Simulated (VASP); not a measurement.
# Pt (Fm-3m) in VASP: a series of runs

Runs on Pt. Level: PBEsol. Tasks: single point, relaxation of volume and atoms at fixed shape.

Everything below comes from runs of VASP 6.6.1. Logs are shortened: lines on timing, memory, paths and dates and some standing lists are left out, and cuts for length are marked.

## Step 1: The cell of the first run

The structure is cubic, space group Fm-3m (No. 225). The conventional cell has a = 3.918 Å, b = 3.918 Å, c = 3.918 Å, α = 90.00°, β = 90.00°, γ = 90.00°. Pt (site symmetry m-3m) has 12 Pt at 2.77 Å within 3.7 Å.

## Step 2: Single point, PBEsol

The input, INCAR:

```
SYSTEM = Pt
  PREC = Accurate
  ENCUT = 500
  EDIFF = 1E-6
  ISMEAR = 1
  SIGMA = 0.05
  LREAL = .False.
  LASPH = .True.
  NELM = 120
  ALGO = Normal
  ISIF = 2
  LWAVE = .False.
  LCHARG = .False.
  GGA = PS
  NBANDS = 11
  GGA_COMPAT = .False.
```

The input, KPOINTS:

```
Automatic mesh
0
Gamma
  20 20 20
  0 0 0
```

The input, POSCAR:

```
Pt
1.0
    0.0000000000      1.9588291360      1.9588291360
    1.9588291360      0.0000000000      1.9588291360
    1.9588291360      1.9588291360      0.0000000000
Pt
1
Direct
    0.0000000000      0.0000000000      0.0000000000
```

Potentials or basis: VASP PAW PBE potentials, release 64 (Pt).

Run with:

```
$ cat potpaw_PBE.64/Pt/POTCAR > POTCAR
$ mpirun -np 1 vasp_std > vasp.out
```

OUTCAR:

```text
SYSTEM = Pt
   PREC = Accurate
   ENCUT = 500
   EDIFF = 1E-6
   ISMEAR = 1
   LREAL = .False.
   LASPH = .True.
   NELM = 120
   ISIF = 2
   GGA = PS

 ion  position               nearest neighbor table
   1  0.000  0.000  0.000-

  LATTYP: Found a face centered cubic cell.
 ALAT       =     3.9176582720

  Lattice vectors:

 A1 = (   0.0000000000,   1.9588291360,   1.9588291360)
 A2 = (   1.9588291360,   0.0000000000,   1.9588291360)
 A3 = (   1.9588291360,   1.9588291360,   0.0000000000)

Analysis of symmetry for initial positions (statically):
=====================================================================
 Subroutine PRICEL returns:
 Original cell was already a primitive cell.

 Routine SETGRP: Setting up the symmetry group for a
 face centered cubic supercell.

 Subroutine GETGRP returns: Found 48 space group operations
 (whereof 48 operations were pure point group operations)
 out of a pool of 48 trial point group operations.

The static configuration has the point symmetry O_h .

Analysis of symmetry for dynamics (positions and initial velocities):
=====================================================================
 Subroutine PRICEL returns:
 Original cell was already a primitive cell.

 Routine SETGRP: Setting up the symmetry group for a
 face centered cubic supercell.

 Subroutine GETGRP returns: Found 48 space group operations
 (whereof 48 operations were pure point group operations)
 out of a pool of 48 trial point group operations.

The dynamic configuration has the point symmetry O_h .

 Subroutine INISYM returns: Found 48 space group operations
 (whereof 48 operations are pure point group operations),
 and found     1 'primitive' translations

----------------------------------------------------------------------------------------

                                     Primitive cell

  volume of cell :      15.0321

  direct lattice vectors                    reciprocal lattice vectors
     0.000000000  1.958829136  1.958829136    -0.255254525  0.255254525  0.255254525
     1.958829136  0.000000000  1.958829136     0.255254525 -0.255254525  0.255254525
     1.958829136  1.958829136  0.000000000     0.255254525  0.255254525 -0.255254525

  length of vectors
     2.770202731  2.770202731  2.770202731     0.442113806  0.442113806  0.442113806

  position of ions in fractional coordinates (direct lattice)
     0.000000000  0.000000000  0.000000000

  ion indices of the primitive-cell ions
   primitive index   ion index
                 1           1

----------------------------------------------------------------------------------------

 KPOINTS: Automatic mesh

Automatic generation of k-mesh.
 Grid dimensions read from file:
 generate k-points for:   20   20   20

 Generating k-lattice:

  Cartesian coordinates                     Fractional coordinates (reciprocal lattice)
    -0.012762726  0.012762726  0.012762726     0.050000000  0.000000000  0.000000000
     0.012762726 -0.012762726  0.012762726     0.000000000  0.050000000  0.000000000
     0.012762726  0.012762726 -0.012762726     0.000000000  0.000000000  0.050000000

  Length of vectors
     0.022105690  0.022105690  0.022105690

  Shift w.r.t. Gamma in fractional coordinates (k-lattice)
     0.000000000  0.000000000  0.000000000

 Subroutine IBZKPT returns following result:
 ===========================================

 Found    256 irreducible k-points:

 Following reciprocal coordinates:
            Coordinates               Weight
  0.000000  0.000000  0.000000      1.000000
  0.050000  0.000000  0.000000      8.000000
  0.100000  0.000000  0.000000      8.000000
  0.150000  0.000000  0.000000      8.000000
  0.200000  0.000000  0.000000      8.000000
  0.250000  0.000000  0.000000      8.000000
[... 16 lines left out ...]
 -0.400000  0.050000  0.000000     24.000000
 -0.350000  0.050000  0.000000     24.000000
 [... further k-points ...]
   k-points           NKPTS =    256   k-points in BZ     NKDIM =    256   number of bands    NBANDS=     11
   number of dos      NEDOS =    301   number of ions     NIONS =      1
   total plane-waves  NPLWV =   8000
   dimension x,y,z NGX =    20 NGY =   20 NGZ =   20
   dimension x,y,z NGXF=    40 NGYF=   40 NGZF=   40
   ions per type =               1
   NGX,Y,Z   is equivalent  to a cutoff of  12.00, 12.00, 12.00 a.u.
   NGXF,Y,Z  is equivalent  to a cutoff of  24.00, 24.00, 24.00 a.u.
 SYSTEM =  Pt
   PREC   = accura    normal or accurate (medium, high low for compatibility)
   ISTART =      0    job   : 0-new  1-cont  2-samecut
   ICHARG =      2    charge: 1-file 2-atom 10-const
   ISPIN  =      1    spin polarized calculation?
   LNONCOLLINEAR =      F non collinear calculations
   LSORBIT =      F    spin-orbit coupling
   LASPH  =      T    aspherical Exc in radial PAW
   ENCUT  =  500.0 eV  36.75 Ry    6.06 a.u.   5.05  5.05  5.05*2*pi/ulx,y,z
   NELM   =    120;   NELMIN=  2; NELMDL= -5     # of ELM steps
   EDIFF  = 0.1E-05   stopping-criterion for ELM
   LREAL  =      F    real-space projection
   EDIFFG = 0.1E-04   stopping-criterion for IOM
   NSW    =      0    number of steps for IOM
   IBRION =     -1    ionic relax: 0-MD 1-quasi-New 2-CG
   NFREE  =      0    steps in history (QN), initial steepest desc. (CG)
   ISIF   =      2    stress and relaxation
   ISYM   =      2    0-nonsym 1-usesym 2-fastsym
   POTIM  = 0.5000    time-step for ionic-motion
   TEBEG  =    0.0;   TEEND  =   0.0 temperature during run
   PSTRESS=    0.0 pullay stress
   NELECT =      10.0000    total number of electrons
   NUPDOWN=      -1.0000    fix difference up-down
   EMIN   =  10.00;   EMAX   =-10.00  energy-range for DOS
   EFERMI =   0.00;   METHOD = LEGACY
   ISMEAR =     1;   SIGMA  =   0.05  broadening in eV -4-tet -1-fermi 0-gaus
   EFERMI_NEDOS =   21; number of points for ismear=-14 and -15
   IALGO  =     38    algorithm
   IMIX   =      4    mixing-type and parameters
     AMIX     =   0.40;   BMIX     =  1.00
     AMIX_MAG =   1.60;   BMIX_MAG =  1.00
  volume/ion in A,a.u.               =      15.03       101.44
  Fermi-wavevector in a.u.,A,eV,Ry     =   1.429119  2.700643 27.788267  2.042380
  Thomas-Fermi vector in A             =   2.549107
   LORBIT       =      0    0 simple, 1 ext, 2 COOP (PROOUT), +10 PAW based schemes
   GGA     = PS    functional components
   LHFCALC =     F    Hartree Fock is set to
   AEXX    =    0.0000 exact exchange contribution
   IVDW    =     0    specifies the selected vdW correction
   LEPSILON=     F    determine dielectric tensor
   LRPA    =     F    only Hartree local field effects (RPA)
 non-spin polarized calculation
 Methfessel and Paxton  Order N= 1 SIGMA  =   0.05
  energy-cutoff  :      500.00
  volume of cell :       15.03
 maximum number of plane-waves:       392
   NGX = 11   NGY = 11   NGZ = 11

 number of electron      10.0000001 magnetization

 Free energy of the ion-electron system (eV)
  ---------------------------------------------------
  ext. energy  EPLUGINS =         0.00000000
  ---------------------------------------------------
  free energy    TOTEN  =        -6.96484214 eV

  energy without entropy =       -6.96485282  energy(sigma->0) =       -6.96484570

 E-fermi :  11.1644     XC(G=0): -13.6469

 val. band max:       11.1601750361   @ k =  -0.4500   0.1000   0.0500
 cond. band min:      11.1711232336   @ k =  -0.4000   0.3500   0.1000
 fundamental gap:      0.0109481974
 Fermi energy:        11.1643980535

 k-point     1 :       0.0000    0.0000    0.0000
  band No.  band energies     occupation
      1       0.8259      2.00000
      2       7.3349      2.00000
      3       7.3349      2.00000
      4       7.3349      2.00000
      5       9.5270      2.00000
      6       9.5270      2.00000
      7      25.7726      0.00000
      8      30.7504      0.00000
      9      30.7504      0.00000
     10      30.7504      0.00000
     11      36.0602      0.00000

 k-point     2 :       0.0500    0.0000    0.0000
  band No.  band energies     occupation
      1       0.9273      2.00000
      2       7.2884      2.00000
      3       7.3758      2.00000
      4       7.3758      2.00000
      5       9.5035      2.00000
      6       9.5035      2.00000
      7      25.9324      0.00000
      8      30.1911      0.00000
      9      30.9068      0.00000
     10      30.9068      0.00000
     11      36.6824      0.00000

 k-point     3 :       0.1000    0.0000    0.0000
  band No.  band energies     occupation
      1       1.2241      2.00000
      2       7.1652      2.00000
      3       7.4863      2.00000
      4       7.4863      2.00000
      5       9.4487      2.00000
      6       9.4487      2.00000
      7      26.3769      0.00000
      8      28.9725      0.00000
      9      31.3643      0.00000
     10      31.3643      0.00000
     11      37.6707      0.00000

 k-point     4 :       0.1500    0.0000    0.0000
  band No.  band energies     occupation
      1       1.6918      2.00000
      2       7.0121      2.00000
      3       7.6251      2.00000
      4       7.6251      2.00000
      5       9.4130      2.00000
      6       9.4130      2.00000
      7      26.9831      0.00000
      8      27.5560      0.00000
      9      32.0865      0.00000
     10      32.0865      0.00000
     11      36.6412      0.00000
[... 239 lines left out ...]
 k-point    22 :      -0.4500    0.0500    0.0000
  band No.  band energies     occupation
      1       3.8373      2.00000
      2       7.2273      2.00000
      3       7.3481      2.00000
      4       9.8204      2.00000
      5      11.0850      2.04721
      6      11.8506     -0.00000
      7      17.2525      0.00000
      8      25.5238      0.00000
      9      29.7809      0.00000
     10      30.3178      0.00000
     11      39.1084      0.00000

 k-point    23 :      -0.4000    0.0500    0.0000
  band No.  band energies     occupation
      1       3.8307      2.00000
      2       7.3004      2.00000
      3       7.4020      2.00000
      4       9.1572      2.00000
      5      10.7868      2.00000
      6      11.4678     -0.00000
      7      18.5191      0.00000
      8      25.7801      0.00000
      9      30.0582      0.00000
     10      31.1026      0.00000
     11      38.0165      0.00000

 k-point    24 :      -0.3500    0.0500    0.0000
  band No.  band energies     occupation
      1       3.7712      2.00000
      2       7.4136      2.00000
      3       7.5030      2.00000
      4       8.2348      2.00000
      5      10.3749      2.00000
      6      11.0314      2.00110
      7      20.2536      0.00000
      8      26.2481      0.00000
      9      30.7034      0.00000
     10      32.2924      0.00000
     11      36.5315      0.00000

 [... further k-points ...]

------------------------ aborting loop because EDIFF is reached ----------------------------------------

  FORCE on cell =-STRESS in cart. coord.  units (eV):
  Direction    XX          YY          ZZ          XY          YZ          ZX
  --------------------------------------------------------------------------------------
  -------------------------------------------------------------------------------------
  Total       -0.0371791     -0.0371791     -0.0371791      0.0000000      0.0000000      0.0000000
  in kB       -3.9626913     -3.9626913     -3.9626913      0.0000000      0.0000000      0.0000000
  external PRESSURE =      -3.9626913 kB  Pullay stress =       0.0000000 kB

 VOLUME and BASIS-vectors are now :
 -----------------------------------------------------------------------------
  energy-cutoff  :      500.00
  volume of cell :       15.03
      direct lattice vectors                 reciprocal lattice vectors
     0.000000000  1.958829136  1.958829136    -0.255254525  0.255254525  0.255254525
     1.958829136  0.000000000  1.958829136     0.255254525 -0.255254525  0.255254525
     1.958829136  1.958829136  0.000000000     0.255254525  0.255254525 -0.255254525

 POSITION                                       TOTAL-FORCE (eV/Angst)
 -----------------------------------------------------------------------------------
      0.00000      0.00000      0.00000         0.000000      0.000000      0.000000
 -----------------------------------------------------------------------------------
    total drift:                                0.000000      0.000000      0.000000

  FREE ENERGIE OF THE ION-ELECTRON SYSTEM (eV)
  ---------------------------------------------------
  free  energy   TOTEN  =        -6.9648421430 eV

  energy  without entropy=       -6.9648528191  energy(sigma->0) =       -6.96484570
```

Wall time 42 s (1 thread of Intel Xeon 8259CL, shared host); peak memory 0.16 GiB.

Results:

- Free energy: -6.9648 eV
- Pressure: -0.4 GPa
- Band gap on the k mesh: zero (bands 5 and 6 overlap by 2.25 eV)

Levels at points of the mesh, in eV from the Fermi level:
| k point | band 2 | band 3 | band 4 | band 5 | band 6 | band 7 | band 8 | band 9 |
| --- | --- | --- | --- | --- | --- | --- | --- | --- |
| (0.00, 0.00, 0.00) | -3.83 | -3.83 | -3.83 | -1.64 | -1.64 | 14.61 | 19.59 | 19.59 |
| (0.50, 0.00, 0.00) | -3.89 | -3.89 | -0.57 | 0.04 | 0.04 | 5.82 | 14.16 | 18.96 |
| (0.50, 0.50, 0.00) | -6.69 | 0.02 | 0.49 | 0.49 | 1.70 | 8.86 | 11.34 | 11.34 |

Caveat: the PAW data sets were made with another functional, which shifts forces and pressure a little; spin-orbit coupling is left out, which moves the levels of the heavy elements.

## Step 3: Relaxation of volume and atoms at fixed shape, PBEsol

This run uses another cell than the first one, of 15.08 Å³/atom.

The input, INCAR:

```
SYSTEM = Pt
PREC = Accurate
ENCUT = 500
EDIFF = 1E-7
ISMEAR = 1
SIGMA = 0.05
LREAL = .False.
LASPH = .True.
NELM = 120
ALGO = Normal
ISIF = 8
LWAVE = .False.
LCHARG = .False.
GGA = PS
IBRION = 2
NSW = 80
EDIFFG = -0.02
GGA_COMPAT = .False.
NELMIN = 4
```

KPOINTS is that of step 2.

The input, POSCAR:

```
Pt
1.0
    0.0000000000      1.9609000000      1.9609000000
    1.9609000000      0.0000000000      1.9609000000
    1.9609000000      1.9609000000      0.0000000000
Pt
1
Direct
    0.0000000000      0.0000000000      0.0000000000
```

Potentials or basis: VASP PAW PBE potentials, release 64 (Pt).

Run with:

```
$ cat potpaw_PBE.64/Pt/POTCAR > POTCAR
$ mpirun -np 1 vasp_std > vasp.out
```

It took 86 s on 1 thread of Intel Xeon 8259CL, shared host; peak memory 0.16 GiB.

It converged, with:

| Quantity | Value |
| --- | --- |
| Free energy | -6.9649 eV |
| Relaxed volume | 15.01 Å³/atom |
| Relaxed cell | a = 2.769 Å, b = 2.769 Å, c = 2.769 Å, α = 60.00°, β = 60.00°, γ = 60.00° |
| Space group after relaxing (to 0.1 Å) | Fm-3m (No. 225) |
| Energy gained by relaxing | 0.3 meV/atom |
| Ionic steps | 3 |
| Pressure after relaxing | 0.0 GPa |
| Band gap on the k mesh | zero (bands 5 and 6 overlap by 2.25 eV) |

The path:
| step | energy change (eV) | largest force (eV/Å) | pressure (GPa) | volume (Å³) |
| --- | --- | --- | --- | --- |
| 1 | 0.0000 | 0.0000 | -1.30 | 15.08 |
| 2 | 0.0021 | 0.0000 | 3.99 | 14.81 |
| 3 | -0.0003 | 0.0000 | 0.00 | 15.01 |

Final structure:
```xyz
1
Lattice="0.0000 1.9579 1.9579 1.9579 0.0000 1.9579 1.9579 1.9579 0.0000" Properties=species:S:1:pos:R:3 pbc="T T T"
Pt    0.0000    0.0000    0.0000
```

Levels at points of the mesh, in eV from the Fermi level:
```csv
k point,band 2,band 3,band 4,band 5,band 6,band 7,band 8,band 9
"(0.00, 0.00, 0.00)",-3.84,-3.84,-3.84,-1.64,-1.64,14.60,19.59,19.59
"(0.50, 0.00, 0.00)",-3.90,-3.90,-0.57,0.04,0.04,5.83,14.16,18.97
"(0.50, 0.50, 0.00)",-6.70,0.02,0.49,0.49,1.69,8.88,11.34,11.34
```

Caveat: the PAW data sets were made with another functional, which shifts forces and pressure a little; spin-orbit coupling is left out, which moves the levels of the heavy elements.
